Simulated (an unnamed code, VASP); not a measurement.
**WS2 in VASP and in the unnamed code**

Contents of INCAR:

```
SYSTEM = WS2
PREC = Accurate
ENCUT = 500
EDIFF = 1E-6
ISMEAR = 0
SIGMA = 0.02
LREAL = .False.
LASPH = .True.
NELM = 120
ALGO = Normal
ISIF = 2
LWAVE = .False.
LCHARG = .False.
GGA = PS
IVDW = 12
NBANDS = 35
GGA_COMPAT = .False.
```

Contents of KPOINTS:

```
Automatic mesh
0
Gamma
  12 12 2
  0 0 0
```

Contents of POSCAR:

```
WS2
1.0
    3.1832085602      0.0000000000      0.0000000000
   -1.5916042801      2.7567394786      0.0000000000
    0.0000000000      0.0000000000     23.6687632500
W S
2 4
Direct
    0.3333333300      0.6666666700      0.6373175400
    0.6666666700      0.3333333300      0.3626824600
    0.3333333300      0.6666666700      0.2968161100
    0.6666666700      0.3333333300      0.5714418300
    0.3333333300      0.6666666700      0.4285581700
    0.6666666700      0.3333333300      0.7031838900
```

Input for the unnamed code:

```yaml
crystal:
  lattice:
    - [3.1832085602, 0.0, 0.0]
    - [-1.5916042801, 2.7567394786, 0.0]
    - [0.0, 0.0, 23.66876325]
  atoms:
    - { symbol: W, position: [0.33333333, 0.66666667, 0.63731754] }
    - { symbol: W, position: [0.66666667, 0.33333333, 0.36268246] }
    - { symbol: S, position: [0.33333333, 0.66666667, 0.29681611] }
    - { symbol: S, position: [0.66666667, 0.33333333, 0.57144183] }
    - { symbol: S, position: [0.33333333, 0.66666667, 0.42855817] }
    - { symbol: S, position: [0.66666667, 0.33333333, 0.70318389] }
basis:
  ecutwfc: 420
kpoints:
  mp_grid: { grid: [12, 12, 2] }
hamiltonian:
  xc: pbesol
  dispersion: d3bj
scf:
  occupations: { method: gaussian, width: 0.02 }
output:
  forces: true
  stress: true
  eigenvalues: true
  populations: true
```

Alike in both runs: task single point; functional PBEsol; dispersion D3(BJ); k mesh 12 × 12 × 2; occupations gaussian, width 0.02 eV; no spin polarisation.

|  | VASP | unnamed code |
| --- | --- | --- |
| version | VASP 6.6.1 | unnamed code |
| potentials or method | VASP PAW PBE potentials, release 64 (W_sv, S) | scalar-relativistic, plane waves, PAW |
| plane-wave cutoff (eV) | 500 | 420 |
| valence electrons in the cell | 52 | 52 |

The unnamed code gave:

| Property | Result |
| --- | --- |
| gap on the k mesh at the Fermi level (eV) | 1.45 |
| least direct gap on the mesh (eV) | 1.76 |
| rms of the force components (eV/Å) | 0.067 |

**Question.** What did VASP give for the same quantities?

**Answer.** gap on the k mesh at the Fermi level (eV): 1.46; least direct gap on the mesh (eV): 1.76; rms of the force components (eV/Å): 0.059.

VASP's potentials were made for PBE, not for PBEsol. Atom by atom the forces differ by 0.010 eV/Å (rms over components).

Neither program's run includes spin-orbit coupling.

Run times:

- unnamed code: 8.4 s of wall time on 1 thread of an Intel Xeon 6975P-C (Granite Rapids), started by `dft run input.yaml --threads 1 --pin off --max-ram 2560MiB --backend cpu --events-out ev --progress --plain --runs-dir out`.

Each run was timed once on a shared host, so it is rough. A time includes anything else that the run computed. The unnamed code was a development build.
